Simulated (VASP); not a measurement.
# CaMnSiAgPbBrO (an interface model) in VASP: single point with PBE

Aim: the single point of CaMnSiAgPbBrO (an interface model) with PBE.

All numbers are computed with VASP 6.6.1; they aren't measurements. Logs are shortened: lines on timing, memory, paths and dates and some standing lists are left out, and cuts for length are marked.

## (1) The cell of the first run

The cell holds layers of an interface, 14 atoms: a = 9.544 Å, b = 4.024 Å, c = 8.285 Å, α = 90.60°, β = 90.81°, γ = 90.35°.

## (2) Single point, PBE

Contents of INCAR:

```
ALGO = Normal
EDIFF = 1E-6
ENCUT = 520
GGA = PE
GGA_COMPAT = F
ISIF = 2
ISMEAR = -1
LASPH = T
LCHARG = T
LELF = T
LREAL = F
LVHAR = T
LWAVE = F
NBANDS = 78
NELM = 120
PREC = Accurate
SIGMA = 0.1
```

Contents of KPOINTS:

```
Automatic mesh
0
Gamma
  2 5 2
  0.5 0.5 0.5
```

Contents of POSCAR:

```
CaMnSiAgPbBrO
1.0
   -9.5434310000     -0.0297070000      0.0670910000
    0.0125330000      4.0242200000      0.0211440000
    0.0586400000     -0.0438040000     -8.2847040000
Pb Ag Br O Si Mn Ca
2 2 2 2 2 2 2
Direct
    0.1603820000      0.1991550000      0.6227370000
    0.9254440000      0.6834080000      0.8546140000
    0.7383780000      0.2436320000      0.6095520000
    0.4104540000      0.7745300000      0.8913070000
    0.4972420000      0.2329400000      0.6345310000
    0.6626210000      0.6995900000      0.8863180000
    0.0847680000      0.2801460000      0.8737570000
    0.0584940000      0.6857680000      0.6083710000
    0.5775880000      0.8677980000      0.1005290000
    0.0470320000      0.2509470000      0.1321630000
    0.8426540000      0.8221720000      0.1921300000
    0.9869020000      0.2936670000      0.3835660000
    0.2158920000      0.7364500000      0.2646700000
    0.6017640000      0.3269050000      0.2726460000
```

Potentials or basis: VASP PAW PBE potentials, release 64 (Pb_d, Ag, Br, O, Si, Mn_pv, Ca_sv).

On the command line:

```
$ cat potpaw_PBE.64/Pb_d/POTCAR potpaw_PBE.64/Ag/POTCAR potpaw_PBE.64/Br/POTCAR potpaw_PBE.64/O/POTCAR potpaw_PBE.64/Si/POTCAR potpaw_PBE.64/Mn_pv/POTCAR potpaw_PBE.64/Ca_sv/POTCAR > POTCAR
$ mpirun -np 1 vasp_std > vasp.out
```

OUTCAR:

```text
EDIFF = 1E-6
   ENCUT = 520
   GGA = PE
   ISIF = 2
   ISMEAR = -1
   LASPH = T
   LREAL = F
   NELM = 120
   PREC = Accurate

 ion  position               nearest neighbor table
   1  0.160  0.199  0.623-   8 2.20   7 2.23   8 2.28  12 2.60   5 3.22  13 3.53   2 3.55   2 3.63
                             4 3.68
   2  0.925  0.683  0.855-   7 2.24   8 2.42   6 2.53   7 2.84  11 2.96  10 3.11   3 3.20  10 3.41
                             3 3.53   1 3.55   1 3.63
   3  0.738  0.244  0.610-   5 2.31   6 3.02  12 3.05  14 3.09   2 3.20   2 3.53
   4  0.410  0.775  0.891-   9 2.36   6 2.43   5 2.95   5 3.15   1 3.68
   5  0.497  0.233  0.635-   3 2.31   4 2.95   4 3.15   1 3.22
   6  0.663  0.700  0.886-   9 2.07   4 2.43   2 2.53   3 3.02
   7  0.085  0.280  0.874-  10 2.18   1 2.23   2 2.24   2 2.84
   8  0.058  0.686  0.608-   1 2.20   1 2.28   2 2.42  12 2.51
   9  0.578  0.868  0.101-   6 2.07  14 2.33   4 2.36  14 2.62  11 2.64
  10  0.047  0.251  0.132-  12 2.17   7 2.18  11 2.65  13 2.74  13 2.85  11 3.07   2 3.11   2 3.41

  11  0.843  0.822  0.192-   9 2.64  10 2.65  12 2.80   2 2.96  12 3.00  10 3.07  14 3.12  14 3.15

  12  0.987  0.294  0.384-  10 2.17   8 2.51   1 2.60  11 2.80  13 3.00  11 3.00   3 3.05
  13  0.216  0.736  0.265-  10 2.74  10 2.85  12 3.00   1 3.53
  14  0.602  0.327  0.273-   9 2.33   9 2.62   3 3.09  11 3.12  11 3.15

  LATTYP: Found a triclinic cell.
 ALAT       =     9.2486786148
 B/A-ratio  =     1.3759861656
 C/A-ratio  =     0.4351210838
 COS(alpha) =     0.0022060054
 COS(beta)  =     0.4445439566
 COS(gamma) =     0.5936218784

  Lattice vectors:

 A1 = (   0.0461070000,  -4.0680240000,  -8.3058480000)
 A2 = (   9.6020710000,  -0.0140970000,  -8.3517950000)
 A3 = (  -0.0125330000,  -4.0242200000,  -0.0211440000)

Analysis of symmetry for initial positions (statically):
=====================================================================
 Subroutine PRICEL returns:
 Original cell was already a primitive cell.

 Routine SETGRP: Setting up the symmetry group for a
 triclinic supercell.

 Subroutine GETGRP returns: Found  1 space group operations
 (whereof  1 operations were pure point group operations)
 out of a pool of  2 trial point group operations.

The static configuration has the point symmetry C_1 .

Analysis of symmetry for dynamics (positions and initial velocities):
=====================================================================
 Subroutine PRICEL returns:
 Original cell was already a primitive cell.

 Routine SETGRP: Setting up the symmetry group for a
 triclinic supercell.

 Subroutine GETGRP returns: Found  1 space group operations
 (whereof  1 operations were pure point group operations)
 out of a pool of  2 trial point group operations.

The dynamic configuration has the point symmetry C_1 .

 Subroutine INISYM returns: Found  1 space group operations
 (whereof  1 operations are pure point group operations),
 and found     1 'primitive' translations

----------------------------------------------------------------------------------------

                                     Primitive cell

  volume of cell :     318.1451

  direct lattice vectors                    reciprocal lattice vectors
    -9.543431000 -0.029707000  0.067091000    -0.104790373  0.000330265 -0.000743463
     0.012533000  4.024220000  0.021144000    -0.000782827  0.248504731 -0.001319469
     0.058640000 -0.043804000 -8.284704000    -0.000850609  0.000636902 -0.120713761

  length of vectors
     9.543713059  4.024295063  8.285027327     0.104793530  0.248509467  0.120718438

  position of ions in fractional coordinates (direct lattice)
     0.160382000  0.199155000  0.622737000
     0.925444000  0.683408000  0.854614000
     0.738378000  0.243632000  0.609552000
     0.410454000  0.774530000  0.891307000
     0.497242000  0.232940000  0.634531000
     0.662621000  0.699590000  0.886318000
     0.084768000  0.280146000  0.873757000
     0.058494000  0.685768000  0.608371000
     0.577588000  0.867798000  0.100529000
     0.047032000  0.250947000  0.132163000
     0.842654000  0.822172000  0.192130000
     0.986902000  0.293667000  0.383566000
     0.215892000  0.736450000  0.264670000
     0.601764000  0.326905000  0.272646000

  ion indices of the primitive-cell ions
   primitive index   ion index
                 1           1
                 2           2
                 3           3
                 4           4
                 5           5
                 6           6
                 7           7
                 8           8
                 9           9
                10          10
                11          11
                12          12
                13          13
                14          14

----------------------------------------------------------------------------------------

 KPOINTS: Automatic mesh

Automatic generation of k-mesh.
 Grid dimensions read from file:
 generate k-points for:    2    5    2

 Generating k-lattice:

  Cartesian coordinates                     Fractional coordinates (reciprocal lattice)
    -0.052395186  0.000165132 -0.000371732     0.500000000  0.000000000  0.000000000
    -0.000156565  0.049700946 -0.000263894     0.000000000  0.200000000 -0.000000000
    -0.000425304  0.000318451 -0.060356880     0.000000000  0.000000000  0.500000000

  Length of vectors
     0.052396765  0.049701893  0.060359219

  Shift w.r.t. Gamma in fractional coordinates (k-lattice)
     0.500000000  0.500000000  0.500000000

 Subroutine IBZKPT returns following result:
 ===========================================

 Found     10 irreducible k-points:

 Following reciprocal coordinates:
            Coordinates               Weight
  0.250000  0.100000  0.250000      2.000000
 -0.250000  0.100000  0.250000      2.000000
  0.250000  0.300000  0.250000      2.000000
 -0.250000  0.300000  0.250000      2.000000
  0.250000  0.500000  0.250000      2.000000
 -0.250000  0.500000  0.250000      2.000000
  0.250000 -0.300000  0.250000      2.000000
 -0.250000 -0.300000  0.250000      2.000000
  0.250000 -0.100000  0.250000      2.000000
 -0.250000 -0.100000  0.250000      2.000000
   k-points           NKPTS =     10   k-points in BZ     NKDIM =     10   number of bands    NBANDS=     78
   number of dos      NEDOS =    301   number of ions     NIONS =     14
   total plane-waves  NPLWV = 138240
   dimension x,y,z NGX =    72 NGY =   30 NGZ =   64
   dimension x,y,z NGXF=   144 NGYF=   60 NGZF=  128
   ions per type =               2   2   2   2   2   2   2
   NGX,Y,Z   is equivalent  to a cutoff of  12.54, 12.39, 12.84 a.u.
   NGXF,Y,Z  is equivalent  to a cutoff of  25.08, 24.79, 25.68 a.u.
 SYSTEM =  unknown system
   PREC   = accura    normal or accurate (medium, high low for compatibility)
   ISTART =      0    job   : 0-new  1-cont  2-samecut
   ICHARG =      2    charge: 1-file 2-atom 10-const
   ISPIN  =      1    spin polarized calculation?
   LNONCOLLINEAR =      F non collinear calculations
   LSORBIT =      F    spin-orbit coupling
   LASPH  =      T    aspherical Exc in radial PAW
   ENCUT  =  520.0 eV  38.22 Ry    6.18 a.u.  17.74  7.48 15.40*2*pi/ulx,y,z
   NELM   =    120;   NELMIN=  2; NELMDL= -5     # of ELM steps
   EDIFF  = 0.1E-05   stopping-criterion for ELM
   LREAL  =      F    real-space projection
   EDIFFG = 0.1E-04   stopping-criterion for IOM
   NSW    =      0    number of steps for IOM
   IBRION =     -1    ionic relax: 0-MD 1-quasi-New 2-CG
   NFREE  =      0    steps in history (QN), initial steepest desc. (CG)
   ISIF   =      2    stress and relaxation
   ISYM   =      2    0-nonsym 1-usesym 2-fastsym
   POTIM  = 0.5000    time-step for ionic-motion
   TEBEG  =    0.0;   TEEND  =   0.0 temperature during run
   PSTRESS=    0.0 pullay stress
   NELECT =     130.0000    total number of electrons
   NUPDOWN=      -1.0000    fix difference up-down
   EMIN   =  10.00;   EMAX   =-10.00  energy-range for DOS
   EFERMI =   0.00;   METHOD = LEGACY
   ISMEAR =    -1;   SIGMA  =   0.10  broadening in eV -4-tet -1-fermi 0-gaus
   EFERMI_NEDOS =   21; number of points for ismear=-14 and -15
   IALGO  =     38    algorithm
   IMIX   =      4    mixing-type and parameters
     AMIX     =   0.40;   BMIX     =  1.00
     AMIX_MAG =   1.60;   BMIX_MAG =  1.00
  volume/ion in A,a.u.               =      22.72       153.35
  Fermi-wavevector in a.u.,A,eV,Ry     =   1.214826  2.295689 20.079519  1.475803
  Thomas-Fermi vector in A             =   2.350233
   LORBIT       =      0    0 simple, 1 ext, 2 COOP (PROOUT), +10 PAW based schemes
   GGA     = PE    functional components
   LHFCALC =     F    Hartree Fock is set to
   AEXX    =    0.0000 exact exchange contribution
   IVDW    =     0    specifies the selected vdW correction
   LEPSILON=     F    determine dielectric tensor
   LRPA    =     F    only Hartree local field effects (RPA)
 non-spin polarized calculation
  energy-cutoff  :      520.00
  volume of cell :      318.15
 maximum number of plane-waves:      8606
 NGX is ok and might be reduce to    70
   NGX = 35   NGY = 15   NGZ = 31

 number of electron     130.0000002 magnetization

 Free energy of the ion-electron system (eV)
  ---------------------------------------------------
  ext. energy  EPLUGINS =         0.00000000
  ---------------------------------------------------
  free energy    TOTEN  =       -51.77061578 eV

  energy without entropy =      -51.32169505  energy(sigma->0) =      -51.54615541

 E-fermi :   4.9111     XC(G=0):  -9.5233

 val. band max:        4.8870089895   @ k =  -0.2500  -0.3000   0.2500
 cond. band min:       4.9274097866   @ k =  -0.2500   0.1000   0.2500
 fundamental gap:      0.0404007970
 Fermi energy:         4.9111221601

 k-point     1 :       0.2500    0.1000    0.2500
  band No.  band energies     occupation
      1     -42.7619      2.00000
      2     -42.6877      2.00000
      3     -42.6129      2.00000
      4     -42.5794      2.00000
      5     -42.5481      2.00000
      6     -42.5393      2.00000
[... 69 lines left out ...]
     76       7.2646      0.00000
     77       7.5052      0.00000

 k-point     2 :      -0.2500    0.1000    0.2500
  band No.  band energies     occupation
      1     -42.7619      2.00000
      2     -42.6877      2.00000
      3     -42.6129      2.00000
      4     -42.5794      2.00000
      5     -42.5481      2.00000
      6     -42.5393      2.00000
[... 69 lines left out ...]
     76       7.4404      0.00000
     77       7.6376      0.00000
[... 558 lines left out ...]
     76       7.2792      0.00000
     77       7.5664      0.00000

 k-point    10 :      -0.2500   -0.1000    0.2500
  band No.  band energies     occupation
      1     -42.7619      2.00000
      2     -42.6877      2.00000
      3     -42.6129      2.00000
      4     -42.5794      2.00000
      5     -42.5481      2.00000
      6     -42.5393      2.00000
[... 69 lines left out ...]
     76       7.3645      0.00000
     77       7.5741      0.00000
 [bands above 77 left out]

------------------------ aborting loop because EDIFF is reached ----------------------------------------

  FORCE on cell =-STRESS in cart. coord.  units (eV):
  Direction    XX          YY          ZZ          XY          YZ          ZX
  --------------------------------------------------------------------------------------
  -------------------------------------------------------------------------------------
  Total       22.7527729     12.9636185     12.4518968      3.0541918     -4.0609168     -1.5180640
  in kB      114.5828585     65.2847227     62.7076946     15.3808957    -20.4507580     -7.6449630
  external PRESSURE =      80.8584253 kB  Pullay stress =       0.0000000 kB

 VOLUME and BASIS-vectors are now :
 -----------------------------------------------------------------------------
  energy-cutoff  :      520.00
  volume of cell :      318.15
      direct lattice vectors                 reciprocal lattice vectors
    -9.543431000 -0.029707000  0.067091000    -0.104790373  0.000330265 -0.000743463
     0.012533000  4.024220000  0.021144000    -0.000782827  0.248504731 -0.001319469
     0.058640000 -0.043804000 -8.284704000    -0.000850609  0.000636902 -0.120713761

 POSITION                                       TOTAL-FORCE (eV/Angst)
 -----------------------------------------------------------------------------------
     -1.49158      0.76940     -5.14422        -1.566776     -0.720549     -0.570729
     -8.77323      2.68526     -7.00369        -3.398316      0.886179      0.717318
     -7.00786      0.93179     -4.99527        -3.368247     -0.177933      0.997493
     -3.85517      3.06564     -7.34030         3.059250      0.168182      0.255105
     -4.70527      0.89484     -5.21862         2.837486     -0.087576      0.925371
     -6.26294      2.75680     -7.28363        -0.343249     -1.945341      3.223629
     -0.75423      1.08658     -7.22721        -0.212633     -0.900680     -2.291796
     -0.51396      2.73129     -5.02175         0.721141      0.186341      1.358178
     -5.49540      3.47065     -0.77575         1.193288      0.080235     -2.118254
     -0.43795      1.00268     -1.08647         1.907041     -0.550918      1.808324
     -8.02024      3.27515     -1.51782        -1.802863      0.671587     -0.721558
     -9.39226      1.13566     -3.10531         2.217111      0.167800      0.849810
     -2.03560      2.94563     -2.16266        -0.576579      0.552573     -0.548553
     -5.72281      1.28572     -2.21151        -0.666655      1.670101     -3.884338
 -----------------------------------------------------------------------------------
    total drift:                                0.000238     -0.000283      0.000869

  FREE ENERGIE OF THE ION-ELECTRON SYSTEM (eV)
  ---------------------------------------------------
  free  energy   TOTEN  =       -51.7706157792 eV

  energy  without entropy=      -51.3216950493  energy(sigma->0) =      -51.54615541
```

It took 8.9 min on 1 thread of Intel Xeon 8481C, shared host; peak memory 0.55 GiB.

Results:

| Item | Value |
| --- | --- |
| Free energy | -51.7706 eV |
| Pressure | 8.1 GPa |
| Largest force | 4.280 eV/Å |
| Band gap on the k mesh | 0.04 eV (least direct gap 0.05 eV) |

Forces on the atoms (eV/Å):
```
Pb  -1.567 -0.721 -0.571
Pb  -3.398  0.886  0.717
Ag  -3.368 -0.178  0.997
Ag   3.059  0.168  0.255
Br   2.837 -0.088  0.925
Br  -0.343 -1.945  3.224
O   -0.213 -0.901 -2.292
O    0.721  0.186  1.358
Si   1.193  0.080 -2.118
Si   1.907 -0.551  1.808
Mn  -1.803  0.672 -0.722
Mn   2.217  0.168  0.850
Ca  -0.577  0.553 -0.549
Ca  -0.667  1.670 -3.884
```

Caveat: spin-orbit coupling is left out, which moves the levels of the heavy elements; the run has no spin polarisation. Spin polarisation is off, so any magnetic state and its effect on volume and gap are missing.
